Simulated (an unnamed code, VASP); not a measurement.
## Te in VASP and in the unnamed code

Contents of POSCAR:

```
Te
1.0
    4.3165953887      0.0000000000      0.0000000000
   -2.1582976944      3.7382812644      0.0000000000
    0.0000000000      0.0000000000      5.9691302776
Te
3
Direct
    0.2847541135      0.0000000000      0.3333333333
    0.0000000000      0.2847541135      0.6666666667
    0.7152458865      0.7152458865      0.0000000000
```

INCAR.step1

```
SYSTEM = Te
PREC = Accurate
ENCUT = 400
EDIFF = 1E-5
ISMEAR = 0
SIGMA = 0.1
LREAL = .FALSE.
LASPH = .TRUE.
NELM = 120
ALGO = Normal
ISIF = 2
LWAVE = .TRUE.
LCHARG = .FALSE.
NBANDS = 16
GGA = PE
GGA_COMPAT = .FALSE.
```

Contents of INCAR.step2:

```
SYSTEM = Te
PREC = Accurate
ENCUT = 400
EDIFF = 1E-6
ISMEAR = 0
SIGMA = 0.1
LREAL = .FALSE.
LASPH = .TRUE.
NELM = 120
ALGO = Normal
ISIF = 2
LWAVE = .FALSE.
LCHARG = .FALSE.
GGA = PE
LHFCALC = .TRUE.
HFSCREEN = 0.2079
PRECFOCK = Normal
NBANDS = 16
ISTART = 1
GGA_COMPAT = .FALSE.
```

The input KPOINTS:

```
Automatic mesh
0
G
  6 6 4
  0 0 0
```

Input for the unnamed code:

```yaml
crystal:
  lattice:
    - [4.3165953887, 0.0, 0.0]
    - [-2.1582976944, 3.7382812644, 0.0]
    - [0.0, 0.0, 5.9691302776]
  atoms:
    - { symbol: Te, position: [0.2847541135, 0.0, 0.3333333333] }
    - { symbol: Te, position: [0.0, 0.2847541135, 0.6666666667] }
    - { symbol: Te, position: [0.7152458865, 0.7152458865, 0.0] }
basis:
  ecutwfc: 420
kpoints:
  mp_grid: { grid: [6, 6, 4] }
  band_path:
    path:
      - [0.0, 0.0, 0.0]
      - [0.5, 0.0, 0.0]
      - [0.3333333333, 0.3333333333, 0.0]
      - [0.0, 0.0, 0.5]
      - [0.5, 0.0, 0.5]
      - [0.3333333333, 0.3333333333, 0.5]
    npoints: 1
hamiltonian:
  xc: hse06
scf:
  occupations: { method: gaussian, width: 0.1 }
  n_extra_bands: 4
output:
  eigenvalues: true
```

Alike in both runs: task single point; functional HSE06; k mesh 6 × 6 × 4; occupations gaussian, width 0.1 eV; no spin polarisation.

```csv
,VASP,unnamed code
version,VASP 6.6.1,unnamed code
potentials or method,"VASP PAW PBE potentials, release 64 (Te)","scalar-relativistic, plane waves, PAW"
plane-wave cutoff (eV),400,420
valence electrons in the cell,18,48
```

```csv
,VASP,unnamed code,unnamed code less VASP
gap on the k mesh at the Fermi level (eV),0.35,0.39,+0.037
least direct gap on the mesh (eV),0.35,0.39,+0.037
```

VASP's potentials hold 18 valence electrons a cell and the unnamed code's 48, so a difference there can come from the potentials and not from the codes.

Neither program's run includes spin-orbit coupling.

Cost of the runs:

|  | VASP | unnamed code |
| --- | --- | --- |
| wall time | not given | 108 s |
| run on | 1 core | 4 threads |
| processor | Intel Xeon 8259CL | Intel Xeon at 2.7 GHz |
| launch command | `mpirun -np 1 vasp_std > vasp.out` | `dft run input.yaml --threads 4 --pin off --max-ram 10240MiB --backend cpu --events-out ev --progress --plain --runs-dir out` |

Each time is that of a single run on a host shared with other jobs, which can slow it. A run may also have computed things that aren't shown. The unnamed code was a development build.
